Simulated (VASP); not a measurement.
A run of VASP 6.6.1:

Contents of INCAR:

```
ALGO = Normal
EDIFF = 1E-6
ENCUT = 600
GGA = PE
GGA_COMPAT = F
ISIF = 2
ISMEAR = 0
LASPH = T
LCHARG = T
LELF = T
LMAXMIX = 6
LREAL = F
LVHAR = T
LWAVE = F
NBANDS = 38
NELM = 200
PREC = Accurate
SIGMA = 0.1
```

KPOINTS

```
k-points
0
Gamma
  3 3 3
```

Contents of POSCAR:

```
LaSc3F2
1.0
    3.5597800382      2.0552399633      3.0215513425
   -3.5597800382      2.0552399633      3.0215513425
    0.0000000000     -4.1104799266      3.0215513425
La Sc F
1 3 2
Direct
    0.5000000000      0.5000000000      0.5000000000
    0.0000000000      0.0000000000      0.5000000000
    0.5000000000      0.0000000000      0.0000000000
    0.0000000000      0.5000000000      0.0000000000
    0.2269485981      0.2269485981      0.2269485981
    0.7730514019      0.7730514019      0.7730514019
```

Potentials or basis: VASP PAW PBE potentials, release 64 (La, Sc_sv, F).

Run with:

```console
$ cat potpaw_PBE.64/La/POTCAR potpaw_PBE.64/Sc_sv/POTCAR potpaw_PBE.64/F/POTCAR > POTCAR
$ mpirun -np 1 vasp_std > vasp.out
```

Hardware: 1 thread of Intel(R) Xeon(R) Processor (Emerald Rapids) (shared host).

Task: Estimate the wall time of this run.

Result: Wall time 59 s on 1 thread of Intel(R) Xeon(R) Processor (Emerald Rapids), with other jobs on the host, peak memory 0.28 GiB. Counts: scf iterations 16, k points 6.
